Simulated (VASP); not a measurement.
A run of VASP 6.6.1:

File POSCAR:

```
YIr2
1.0
    0.0000000000      3.7704443719      3.7704443719
    3.7704443719      0.0000000000      3.7704443719
    3.7704443719      3.7704443719      0.0000000000
Y Ir
2 4
Direct
    0.0000000000      0.0000000000      0.0000000000
    0.2500000000      0.2500000000      0.2500000000
    0.6250000000      0.6250000000      0.6250000000
    0.1250000000      0.6250000000      0.6250000000
    0.6250000000      0.6250000000      0.1250000000
    0.6250000000      0.1250000000      0.6250000000
```

Contents of INCAR.step1:

```
PREC = Accurate ; ENCUT = 520
ISMEAR = -1 ; SIGMA = 0.1
LREAL = F ; LASPH = T
NELM = 100 ; NBANDS = 38
GGA = PE ; ALGO = Normal
EDIFF = 1E-4 ; LWAVE = T
LCHARG = F
```

Contents of INCAR.step2:

```
PREC = Accurate ; ENCUT = 520
EDIFF = 1E-6 ; ISMEAR = -1
SIGMA = 0.1 ; LREAL = F
LASPH = T ; NELM = 100
ALGO = Normal ; ISIF = 2
LWAVE = F ; LCHARG = F
METAGGA = R2SCAN ; LMIXTAU = T
NBANDS = 38 ; ISTART = 1
```

Contents of KPOINTS:

```
regular mesh
0
Gamma
  7 7 7
```

Potentials or basis: VASP PAW PBE potentials, release 64 (Y_sv, Ir).

Run with:

```bash
$ cat potpaw_PBE.64/Y_sv/POTCAR potpaw_PBE.64/Ir/POTCAR > POTCAR
$ cp INCAR.step1 INCAR
$ mpirun -np 1 vasp_std > vasp.out
$ cp INCAR.step2 INCAR
$ mpirun -np 1 vasp_std > vasp.out
```

Hardware: 1 thread of AMD EPYC 9R45 96-Core Processor (Zen 5), on a shared host.

**Question.** Estimate the wall time of this run.

**Answer.** Wall time 4.8 min on 1 thread of AMD EPYC 9R45 96-Core Processor (Zen 5) (shared host), peak memory 0.27 GiB. Counts: k points 20.
